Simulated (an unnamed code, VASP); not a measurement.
# ZnSe2: VASP beside the unnamed code

```
Zn Se
1.0
     6.37413    0.00000    0.00000
     0.00000    6.37413    0.00000
     0.00000    0.00000    6.37413
Zn Se
4 8
Cartesian
  3.1871 3.1871 0.0000
  3.1871 0.0000 3.1871
  0.0000 3.1871 3.1871
  0.0000 0.0000 0.0000
  0.6917 5.6824 2.4953
  5.6824 2.4953 0.6917
  2.4953 0.6917 5.6824
  3.8788 3.8788 3.8788
  5.7324 0.6917 3.8788
  0.6917 3.8788 5.6824
  3.8788 5.6824 0.6917
  2.4953 2.4953 2.4953
```

Alike in both runs: task single point; functional r2SCAN; k mesh 4 × 4 × 4; occupations gaussian, width 0.05 eV; no spin polarisation.

|  | VASP | unnamed code |
| --- | --- | --- |
| version | VASP 6.6.1 | unnamed code |
| potentials or method | VASP PAW PBE potentials, release 64 (Zn, Se), cutoff 520 eV | scalar-relativistic, plane waves, PAW |
| valence electrons in the cell | 96 | 176 |

VASP gave:

```
gap on the k mesh at the Fermi level (eV)                     : 1.13
pressure (GPa)                                                : -2.1
traceless stress, the component that is largest in VASP (GPa) : -0.14
rms of the force components (eV/Å)                            : 0.097
```

What did the unnamed code give for the same quantities?

gap on the k mesh at the Fermi level (eV): 1.13; pressure (GPa): -2.1; traceless stress, the component that is largest in VASP (GPa): -0.14; rms of the force components (eV/Å): 0.096.

VASP's potentials were made for PBE, not for r2SCAN. Atom by atom the forces differ by 0.001 eV/Å (rms over components). The functional is the same, so the differences come from potentials, cutoffs and numerics. VASP's potentials hold 96 valence electrons a cell and the unnamed code's 176, so a difference there can come from the potentials and not from the codes.

Time and hardware:

|  | VASP | unnamed code |
| --- | --- | --- |
| wall time | not given | 103 s |
| run on | 1 core | 2 threads |
| processor | Intel Xeon 8259CL | Intel Xeon 6975P-C (Granite Rapids) |
| launch command | `mpirun -np 1 vasp_std > vasp.out` | `dft run input.yaml --threads 2 --pin off --max-ram 4096MiB --backend cpu --events-out ev --progress --plain --runs-dir out` |

Each run was timed once on a host shared with other jobs, which can slow it. A run may also have computed things that aren't shown. The unnamed code was a development build. These times show the scale of the cost.
